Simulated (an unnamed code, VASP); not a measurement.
## Two plane-wave programs on MgI2

```
Mg I
1.0
     4.15721    0.05197    0.00000
    -2.03360    3.57427    0.00000
     0.00000    0.00000    6.87333
Mg I
1 2
Direct
  0.00000 0.00000 0.00000
  0.33333 0.66667 0.24262
  0.66667 0.33333 0.75738
```

Change from the starting cell: shear_xy strain +2.5%.

Alike in both runs: task single point; functional PBE; k mesh 12 × 12 × 4; occupations fermi-dirac, width 0.02 eV; no spin polarisation.

|  | VASP | unnamed code |
| --- | --- | --- |
| version | VASP 6.6.1 | unnamed code |
| potentials or method | VASP PAW PBE potentials, release 64 (Mg, I) | plane waves, PAW |
| plane-wave cutoff (eV) | 520 | 420 |
| valence electrons in the cell | 16 | 44 |

|  | VASP | unnamed code | unnamed code less VASP |
| --- | --- | --- | --- |
| gap on the k mesh at the Fermi level (eV) | 3.43 | 3.45 | +0.019 |
| pressure (GPa) | 1.1 | 1.1 | +0.06 |
| traceless stress, the component that is largest in VASP (GPa) | -0.41 | -0.41 | 0.000 |
| rms of the force components (eV/Å) | 0.003 | 0.007 | +0.0035 |

Atom by atom the forces differ by 0.005 eV/Å (rms over components). The functional is the same, so the differences come from potentials, cutoffs and numerics. VASP's potentials hold 16 valence electrons a cell and the unnamed code's 44, so a difference there can come from the potentials and not from the codes.

Neither program's run includes spin-orbit coupling.

Time and hardware:

- unnamed code: 12 s of wall time on 4 threads of an Arm Neoverse V2, started by `dft run input.yaml --threads 4 --pin off --max-ram 4608MiB --backend cpu --events-out ev --progress --plain --runs-dir out`.

Each time is that of a single run on a shared host, so it is rough. A run may also have computed things that aren't shown. The unnamed code was a development build.
